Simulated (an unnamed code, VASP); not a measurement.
# Two plane-wave programs on Y7AlF24

```
Al Y F
1.0
     0.00000    6.85620    4.35540
     6.38818    0.00000    4.35540
     6.38818    6.85620    0.00000
Al Y F
1 7 24
Direct
  0.54575 0.43238 0.20425
  0.02000 0.89633 0.73000
  0.91813 0.53140 0.33398
  0.41602 0.03352 0.83187
  0.59151 0.98557 0.15849
  0.11598 0.46353 0.63402
  0.96915 0.09867 0.27642
  0.47358 0.59424 0.78085
  0.32528 0.05948 0.11098
  0.83141 0.53044 0.61729
  0.53001 0.34327 0.04951
  0.04050 0.80542 0.52233
  0.76425 0.37049 0.30619
  0.26030 0.86247 0.79923
  0.38858 0.25995 0.53672
  0.86565 0.77243 0.07594
  0.15943 0.43149 0.08534
  0.66466 0.92626 0.59057
  0.93036 0.16271 0.81964
  0.46682 0.63672 0.28318
  0.55835 0.34719 0.68636
  0.06364 0.84190 0.19165
  0.32412 0.01773 0.42588
  0.79472 0.56828 0.95528
  0.13271 0.22914 0.91859
  0.63902 0.74575 0.42472
  0.70049 0.17280 0.21999
  0.22767 0.61825 0.70950
  0.95077 0.17200 0.48970
  0.44381 0.69093 0.98575
  0.21328 0.43525 0.36142
  0.67406 0.96403 0.88435
```

Alike in both runs: functional PBE; k mesh 3 × 3 × 3; occupations fermi-dirac, width 0.01 eV; no spin polarisation.

The unnamed code relaxed the structure, and its values are those at the end. VASP's run is a single point on that final structure, the one shown.

|  | VASP | unnamed code |
| --- | --- | --- |
| version | VASP 6.6.1 | unnamed code |
| potentials or method | VASP PAW PBE potentials, release 64 (Al, Y_sv, F) | plane-wave PAW, scalar-relativistic |
| plane-wave cutoff (eV) | 520 | 420 |
| valence electrons in the cell | 248 | 248 |

The unnamed code gave:

```
gap on the k mesh at the Fermi level (eV) : 6.96
pressure (GPa)                            : 1.2
rms of the force components (eV/Å)        : 0.001
```

Q: Estimate VASP's values.

A: gap on the k mesh at the Fermi level (eV): 6.92; pressure (GPa): 1.0; rms of the force components (eV/Å): 0.007.

The unnamed code's warnings: stress scf threshold loose.

Run times:

|  | unnamed code | VASP |
| --- | --- | --- |
| wall time | 287 s | not given |
| run on | 1 thread | 1 core |
| processor | Intel Xeon Platinum 8488C (Sapphire Rapids) | Intel Xeon 8259CL |
| launch command | `dft run input.yaml --threads 1 --pin off --max-ram 3072MiB --backend cpu --events-out ev --progress --plain --runs-dir out` | `mpirun -np 1 vasp_std > vasp.out` |

Each run was timed once on a host shared with other jobs, which can slow it. The unnamed code's time covers its whole relaxation, of 9 steps. The unnamed code was a development build. These times show the scale of the cost.
